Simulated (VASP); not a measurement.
# MnO (P-6m2) in VASP: relaxation of cell and atoms with PBE

Aim: the relaxation of cell and atoms of MnO with PBE.

Everything below comes from runs of VASP 6.6.1. Logs are shortened: lines on timing, memory, paths and dates and some standing lists are left out, and cuts for length are marked.

**1. The cell of the first run**

Symmetry: P-6m2, No. 187, hexagonal system. The conventional cell has a = 3.032 Å, b = 3.032 Å, c = 2.798 Å, α = 90.00°, β = 90.00°, γ = 120.00°. Within 3.1 Å of Mn (site symmetry -6m2) lie 6 O at 2.24 Å and 8 Mn at 2.80 to 3.03 Å. O (site symmetry -6m2) has 6 Mn at 2.24 Å and 8 O at 2.80 to 3.03 Å within 3.1 Å.

**2. Relaxation of cell and atoms, PBE, collinear spin, ferromagnetic start (atoms taken out)**

INCAR

```
PREC = Accurate
ENCUT = 600
EDIFF = 1E-7
ISMEAR = 0
SIGMA = 0.1
LREAL = F
LASPH = T
NELM = 200
ALGO = Normal
ISIF = 3
LWAVE = F
LCHARG = F
ISPIN = 2
MAGMOM = 4.47 0.27
LORBIT = 11
LMAXMIX = 4
GGA = PE
IBRION = 2
NSW = 100
EDIFFG = -0.01
GGA_COMPAT = F
NELMIN = 4
KPAR = 4
```

KPOINTS

```
regular mesh
0
Gamma
  24 24 20
```

POSCAR

```
MnO
1.0
    3.0321107891      0.0000000000      0.0000000000
   -1.5160553945      2.6258849704      0.0000000000
    0.0000000000      0.0000000000      2.7981361767
Mn O
1 1
Direct
    0.0000000000      0.0000000000      0.0000000000
    0.3333333333      0.6666666667      0.5000000000
```

Potentials or basis: VASP PAW PBE potentials, release 64 (Mn_pv, O).

Launch:

```bash
> cat potpaw_PBE.64/Mn_pv/POTCAR potpaw_PBE.64/O/POTCAR > POTCAR
> mpirun -np 4 vasp_std > vasp.out
```

OUTCAR:

```text
PREC = Accurate
   ENCUT = 600
   EDIFF = 1E-7
   ISMEAR = 0
   LREAL = F
   LASPH = T
   NELM = 200
   ISIF = 3
   ISPIN = 2
   LORBIT = 11
   GGA = PE
   IBRION = 2
   NSW = 100
   EDIFFG = -0.01
   NELMIN = 4

 ion  position               nearest neighbor table
   1  0.000  0.000  0.000-   2 2.24   2 2.24   2 2.24   2 2.24   2 2.24   2 2.24
   2  0.333  0.667  0.500-   1 2.24   1 2.24   1 2.24   1 2.24   1 2.24   1 2.24

  LATTYP: Found a hexagonal cell.
 ALAT       =     3.0321107891
 C/A-ratio  =     0.9228344118

  Lattice vectors:

 A1 = (   3.0321107891,   0.0000000000,   0.0000000000)
 A2 = (  -1.5160553945,   2.6258849704,   0.0000000000)
 A3 = (   0.0000000000,   0.0000000000,   2.7981361767)

Analysis of symmetry for initial positions (statically):
=====================================================================
 Subroutine PRICEL returns:
 Original cell was already a primitive cell.

 Routine SETGRP: Setting up the symmetry group for a
 hexagonal supercell.

 Subroutine GETGRP returns: Found 12 space group operations
 (whereof 12 operations were pure point group operations)
 out of a pool of 24 trial point group operations.

The static configuration has the point symmetry D_3h.

Analysis of symmetry for dynamics (positions and initial velocities):
=====================================================================
 Subroutine PRICEL returns:
 Original cell was already a primitive cell.

 Routine SETGRP: Setting up the symmetry group for a
 hexagonal supercell.

 Subroutine GETGRP returns: Found 12 space group operations
 (whereof 12 operations were pure point group operations)
 out of a pool of 24 trial point group operations.

The dynamic configuration has the point symmetry D_3h.

Analysis of structural, dynamic, and magnetic symmetry:
=====================================================================
 Subroutine PRICEL returns:
 Original cell was already a primitive cell.

 Routine SETGRP: Setting up the symmetry group for a
 hexagonal supercell.

 Subroutine GETGRP returns: Found 12 space group operations
 (whereof 12 operations were pure point group operations)
 out of a pool of 24 trial point group operations.

The overall configuration has the point symmetry D_3h.

 Subroutine INISYM returns: Found 12 space group operations
 (whereof 12 operations are pure point group operations),
 and found     1 'primitive' translations

----------------------------------------------------------------------------------------

                                     Primitive cell

  volume of cell :      22.2787

[... 187 lines left out ...]
 fundamental gap:      0.0012210799
 Fermi energy:         7.0572565279

 spin component 1

 k-point     1 :       0.0000    0.0000    0.0000
  band No.  band energies     occupation
      1     -43.2438      1.00000
      2     -43.2438      1.00000
      3     -43.0713      1.00000
      4     -12.7427      1.00000
      5       2.1577      1.00000
      6       2.1577      1.00000
      7       2.9969      1.00000
      8       3.7660      1.00000
      9       5.1424      1.00000
     10       5.1424      1.00000
     11       6.1838      1.00000
     12       6.1838      1.00000
     13       6.4315      1.00000
     14      20.7020      0.00000
[... 403 lines left out ...]
      4     -11.8919      1.00000
      5      -0.4994      1.00000
      6       2.4665      1.00000
      7       2.8008      1.00000
      8       3.3009      1.00000
      9       4.9941      1.00000
     10       5.2388      1.00000
     11       5.2914      1.00000
     12       6.8358      0.99913
     13      11.3619      0.00000
     14      14.2343      0.00000
     15      20.2570      0.00000

 [... further k-points ...]

 spin component 2

 k-point     1 :       0.0000    0.0000    0.0000
  band No.  band energies     occupation
      1     -38.5916      1.00000
      2     -38.5916      1.00000
      3     -38.4892      1.00000
      4     -12.3027      1.00000
      5       3.4859      1.00000
      6       3.4859      1.00000
      7       4.1951      1.00000
      8       6.5446      1.00000
      9       8.0760      0.00000
     10       9.4403      0.00000
     11       9.4403      0.00000
     12       9.4588      0.00000
     13       9.4588      0.00000
     14      21.5634      0.00000
[... 403 lines left out ...]
      4     -11.4756      1.00000
      5       0.3585      1.00000
      6       3.4448      1.00000
      7       3.7469      1.00000
      8       6.8210      0.99958
      9       9.1373      0.00000
     10       9.2412      0.00000
     11       9.5742      0.00000
     12      10.1800      0.00000
     13      12.9533      0.00000
     14      16.0533      0.00000
     15      21.5527      0.00000

 [... further k-points ...]

------------------------ aborting loop because EDIFF is reached ----------------------------------------

  FORCE on cell =-STRESS in cart. coord.  units (eV):
  Direction    XX          YY          ZZ          XY          YZ          ZX
  --------------------------------------------------------------------------------------
  -------------------------------------------------------------------------------------
  Total       -0.0068298     -0.0068298      0.0040021     -0.0000000      0.0000000     -0.0000000
  in kB       -0.4923749     -0.4923749      0.2885168     -0.0000000      0.0000000     -0.0000000
  external PRESSURE =      -0.2320776 kB  Pullay stress =       0.0000000 kB

 VOLUME and BASIS-vectors are now :
 -----------------------------------------------------------------------------
  energy-cutoff  :      600.00
  volume of cell :       22.22
      direct lattice vectors                 reciprocal lattice vectors
     3.030579074 -0.000000000  0.000000000     0.329969942  0.190508235  0.000000000
    -1.515289537  2.624558466 -0.000000000     0.000000000  0.381016469  0.000000000
    -0.000000000  0.000000000  2.794103349     0.000000000  0.000000000  0.357896568

 POSITION                                       TOTAL-FORCE (eV/Angst)
 -----------------------------------------------------------------------------------
      0.00000      0.00000     -0.00000         0.000000     -0.000000      0.000000
     -0.00000      1.74971      1.39705        -0.000000      0.000000      0.000000
 -----------------------------------------------------------------------------------
    total drift:                                0.000000     -0.000000     -0.000000

  FREE ENERGIE OF THE ION-ELECTRON SYSTEM (eV)
  ---------------------------------------------------
  free  energy   TOTEN  =       -16.0246466187 eV

  energy  without entropy=      -16.0192859372  energy(sigma->0) =      -16.02196628

 reached required accuracy - stopping structural energy minimisation

 total charge

# of ion       s       p       d       tot
------------------------------------------
    1        0.209   6.185   4.964  11.358
    2        1.559   3.405   0.000   4.964
--------------------------------------------------
tot          1.767   9.590   4.964  16.322

 magnetization (x)

# of ion       s       p       d       tot
------------------------------------------
    1        0.032   0.038   4.240   4.310
    2        0.027   0.178   0.000   0.205
--------------------------------------------------
tot          0.059   0.216   4.240   4.515
```

OSZICAR:

```text
N       E                     dE             d eps       ncg     rms          rms(c)
DAV:   1     0.172370845261E+03    0.17237E+03   -0.12179E+04 40367   0.164E+03
DAV:   2    -0.992934687886E+01   -0.18230E+03   -0.17285E+03 43333   0.409E+02
[... 17 lines left out ...]
DAV:   2    -0.160246373914E+02    0.15530E-02   -0.38574E-03 40785   0.926E-01    0.309E-01
DAV:   3    -0.160246738241E+02   -0.36433E-04   -0.35673E-04 45741   0.203E-01    0.990E-02
DAV:   4    -0.160246568730E+02    0.16951E-04   -0.13882E-05 42694   0.413E-02    0.487E-02
DAV:   5    -0.160246474342E+02    0.94388E-05   -0.16349E-05 46357   0.414E-02    0.189E-02
DAV:   6    -0.160246465663E+02    0.86788E-06   -0.27386E-06 44929   0.190E-02    0.507E-03
DAV:   7    -0.160246466187E+02   -0.52362E-07   -0.38443E-07 44551   0.763E-03
   2 F= -.16024647E+02 E0= -.16021966E+02  d E =-.550916E-04  mag=     4.7917
```

Run time: 6.7 min. Hardware: 4 MPI ranks of Oxide Virtual Turin-like, shared host; peak memory 0.48 GiB.

Results:

```yaml
Free_energy: -16.0246 eV
Relaxed_volume: 11.11 Å³/atom
Relaxed_cell: a = 3.031 Å, b = 3.031 Å, c = 2.794 Å, α = 90.00°, β = 90.00°, γ = 120.00°
Space_group_after_relaxing_to_0.1_Å: P-6m2 (No. 187)
Energy_gained_by_relaxing: 0.0 meV/atom
Ionic_steps: 2
Pressure_after_relaxing: 0.0 GPa
Net_moment: 4.79 μB per cell
Site_moments: Mn +4.31; O +0.20 μB
Valence_electrons_inside_the_program's_atomic_spheres: Mn 11.36; O 4.96
```

Final structure:
```
Mn O
1.0
     3.03058    0.00000    0.00000
    -1.51529    2.62456    0.00000
     0.00000    0.00000    2.79410
Mn O
1 1
Direct
  0.00000 0.00000 0.00000
  0.33333 0.66667 0.50000
```

Caveat: the cell differs from its parent crystal (atoms taken out); a cell with one magnetic atom can't hold antiferromagnetic order, which such compounds often take; semilocal functionals often make such compounds metallic where correlation or magnetic order opens a gap, which also shifts bond lengths.
